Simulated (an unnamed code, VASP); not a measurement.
## One calculation of TiPdBr3, two programs

Contents of INCAR:

```
PREC = Accurate
ENCUT = 600
EDIFF = 1E-6
ISMEAR = 0
SIGMA = 0.1
LREAL = F
LASPH = T
NELM = 150
ALGO = Normal
ISIF = 3
LWAVE = F
LCHARG = F
ISPIN = 2
MAGMOM = 2.32 0 0 0 0
LORBIT = 11
LMAXMIX = 4
GGA = PE
IBRION = 2
NSW = 90
EDIFFG = -0.04
```

Contents of KPOINTS:

```
Automatic mesh
0
Gamma
  4 4 4
```

POSCAR

```
TiPdBr3
1.0
    4.6406852078      0.0000000000      0.0000000000
    0.0000000000      4.6406852078      0.0000000000
    0.0000000000      0.0000000000      4.6988391578
Ti Pd Br
1 1 3
Direct
    0.0000000000      0.0000000000      0.0000000000
    0.5000000000      0.5000000000      0.5150000000
    0.5000000000      0.5000000000      0.9750000000
    0.0000000000      0.5000000000      0.4850000000
    0.5000000000      0.0000000000      0.4850000000
```

Input for the unnamed code:

```yaml
crystal:
  lattice:
    - [4.6406852078, 0.0, 0.0]
    - [0.0, 4.6406852078, 0.0]
    - [0.0, 0.0, 4.6988391578]
  atoms:
    - { symbol: Ti, position: [0.0, 0.0, 0.0], spin: 2.32 }
    - { symbol: Pd, position: [0.5, 0.5, 0.515] }
    - { symbol: Br, position: [0.5, 0.5, 0.975] }
    - { symbol: Br, position: [0.0, 0.5, 0.485] }
    - { symbol: Br, position: [0.5, 0.0, 0.485] }
basis:
  ecutwfc: 420
kpoints:
  mp_grid: { grid: [4, 4, 4] }
hamiltonian:
  xc: pbe
scf:
  occupations: { method: gaussian, width: 0.1 }
  lower_state_search: "off"
output:
  forces: true
  stress: true
  eigenvalues: true
  populations: true
magnetization:
  spin_polarized: true
relax:
  adjacent_minimum: "off"
  f_tol: 0.04
  max_steps: 70
  cell: { stress_tol: 0.4 }
```

Alike in both runs: task relaxation of cell and atoms; functional PBE; k mesh 4 × 4 × 4; occupations gaussian, width 0.1 eV; collinear spin.

|  | VASP | unnamed code |
| --- | --- | --- |
| version | VASP 6.6.1 | unnamed code |
| potentials or method | VASP PAW PBE potentials, release 64 (Ti_sv, Pd, Br), cutoff 600 eV | scalar-relativistic, plane waves, PAW |
| valence electrons in the cell | 43 | 51 |

The unnamed code gave:

| Property | Result |
| --- | --- |
| gap on the k mesh at the Fermi level, each at its own relaxed structure (eV) | none |
| net moment per atom (μB) | 0.42 |
| size of the moment on the site where the two differ most (μB) | 0.02 |
| relaxed volume (Å³/atom) | 29.82 |
| relaxed cell length with the largest relative difference (Å) | 5.463 |

Q: What did VASP give for the same quantities?

A: gap on the k mesh at the Fermi level, each at its own relaxed structure (eV): none; net moment per atom (μB): 0.41; size of the moment on the site where the two differ most (μB): 0.06; relaxed volume (Å³/atom): 30.13; relaxed cell length with the largest relative difference (Å): 5.378.

Site moments also hang on the region over which each program counts them. A gap of «none» marks a metal or a gap that the smearing closes. VASP's potentials hold 43 valence electrons a cell and the unnamed code's 51, so a difference there can come from the potentials and not from the codes.

Noted on VASP's run: the volume moved by over 15 %.

Run times:

- unnamed code: 196 s of wall time on 1 thread of an Arm Neoverse V2, started by `dft run input.yaml --threads 1 --pin off --max-ram 2560MiB --backend cpu --events-out ev --progress --plain --runs-dir out`.

Each time is that of a single run on a host shared with other jobs, which can slow it. The unnamed code's time covers its whole relaxation, of 14 steps. The unnamed code was a development build.
